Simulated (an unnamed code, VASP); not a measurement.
**In3Se in VASP and in the unnamed code**

```xyz
4
Lattice="4.3985 -0.2123 0.2123 -0.2123 5.1607 0.4883 0.2123 0.4883 5.1575" Properties=species:S:1:pos:R:3 pbc="T T T"
In    0.2924    2.8529    2.8428
In    2.4373    0.4193    2.4003
In    2.2246    2.8081    0.1180
Se    0.0636   -0.2983    0.3460
```

Alike in both runs: functional PBE; k mesh 4 × 4 × 4; occupations gaussian, width 0.1 eV; no spin polarisation.

The unnamed code relaxed the structure, and its values are those at the end. VASP's run is a single point on that final structure, the one shown.

|  | VASP | unnamed code |
| --- | --- | --- |
| version | VASP 6.6.1 | unnamed code |
| potentials or method | VASP PAW PBE potentials, release 64 (In_d, Se), cutoff 520 eV | scalar-relativistic, plane waves, PAW |
| valence electrons in the cell | 45 | 55 |

The unnamed code gave:

| Property | Result |
| --- | --- |
| gap on the k mesh at the Fermi level (eV) | none |
| pressure (GPa) | 0.0 |
| rms of the force components (eV/Å) | 0.002 |

Which values does VASP return?

gap on the k mesh at the Fermi level (eV): none; pressure (GPa): 0.0; rms of the force components (eV/Å): 0.004.

A gap of «none» marks a metal or a gap that the smearing closes. The functional is the same, so the differences come from potentials, cutoffs and numerics. VASP's potentials hold 45 valence electrons a cell and the unnamed code's 55, so a difference there can come from the potentials and not from the codes.

Time and hardware:

- unnamed code: 8.6 min of wall time on 1 thread of an Intel Xeon at 2.5 GHz (Skylake/Cascade Lake), started by `dft run input.yaml --threads 1 --pin off --max-ram 2560MiB --backend cpu --events-out ev --progress --plain --runs-dir out`.

Each time is that of a single run on a shared host, so it is rough. The unnamed code's time covers its whole relaxation, of 20 steps. The unnamed code was a development build. These times show the scale of the cost.
